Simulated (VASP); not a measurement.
Write the native input for VASP 6.6.1 that does the following.

| Property | Result |
| --- | --- |
| Task | single point |
| Functional | PBEsol |
| Potentials or basis | VASP PAW PBE potentials, release 64 (Zn, Mg, O) |
| Cutoff | 520 eV |
| k mesh | 4 × 6 × 1 |
| Occupations | fermi-dirac, width 0.05 eV |
| Spin | no spin polarisation |
| Dipole correction | no |
| Further INCAR settings | ALGO = Normal; EDIFF = 1e-06; NBANDS = 76 |

The structure of Mg5ZnO6 (an interface model) lies in POSCAR:

```
Mg5ZnO6
1.0
    0.0000000000      0.0000000000      5.3307830000
    3.3019390000      0.0000000000      0.0000000000
    0.0000000000     17.0482370000      0.0000000000
Zn Mg O
2 10 12
Direct
    0.4985410000      0.5000000000      0.0537770000
    0.9985410000      0.0000000000      0.1075540000
    0.4985410000      0.0000000000      0.2151090000
    0.4985410000      0.5000000000      0.3828430000
    0.4985410000      0.0000000000      0.5505760000
    0.4985410000      0.5000000000      0.7183100000
    0.4985410000      0.0000000000      0.8860440000
    0.9985410000      0.5000000000      0.2710200000
    0.9985410000      0.0000000000      0.4387540000
    0.9985410000      0.5000000000      0.6064870000
    0.9985410000      0.0000000000      0.7742210000
    0.9985410000      0.5000000000      0.9419550000
    0.3774590000      0.0000000000      0.1075540000
    0.3774590000      0.5000000000      0.2710200000
    0.3774590000      0.0000000000      0.4387540000
    0.3774590000      0.5000000000      0.6064870000
    0.3774590000      0.0000000000      0.7742210000
    0.3774590000      0.5000000000      0.9419550000
    0.8774590000      0.5000000000      0.0537770000
    0.8774590000      0.0000000000      0.2151090000
    0.8774590000      0.5000000000      0.3828430000
    0.8774590000      0.0000000000      0.5505760000
    0.8774590000      0.5000000000      0.7183100000
    0.8774590000      0.0000000000      0.8860440000
```

These files were run (other wordings do the same):

INCAR

```
SYSTEM = Mg5ZnO6
PREC = Accurate ; ENCUT = 520
EDIFF = 1E-6 ; ISMEAR = -1
SIGMA = 0.05 ; LREAL = .False.
LASPH = .True. ; NELM = 120
ALGO = Normal ; ISIF = 2
LWAVE = .False. ; LCHARG = .True.
GGA = PS ; LELF = .True.
LVHAR = .True. ; NBANDS = 76
GGA_COMPAT = .False.
```

KPOINTS

```
Automatic mesh
0
Gamma
  4 6 1
  0 0 0
```

Potentials or basis: VASP PAW PBE potentials, release 64 (Zn, Mg, O).

Launch:

```console
$ cat potpaw_PBE.64/Zn/POTCAR potpaw_PBE.64/Mg/POTCAR potpaw_PBE.64/O/POTCAR > POTCAR
$ mpirun -np 1 vasp_std > vasp.out
```

It gave:

| Quantity | Value |
| --- | --- |
| Pressure | -5.6 GPa |
| Largest force | 0.692 eV/Å |
| Band gap on the k mesh | 2.07 eV |

Caveat: the PAW data sets were made with another functional, which shifts forces and pressure a little.

Wall time 10 min on 1 thread of Oxide Virtual Turin-like Processor, on a shared host, peak memory 0.44 GiB.
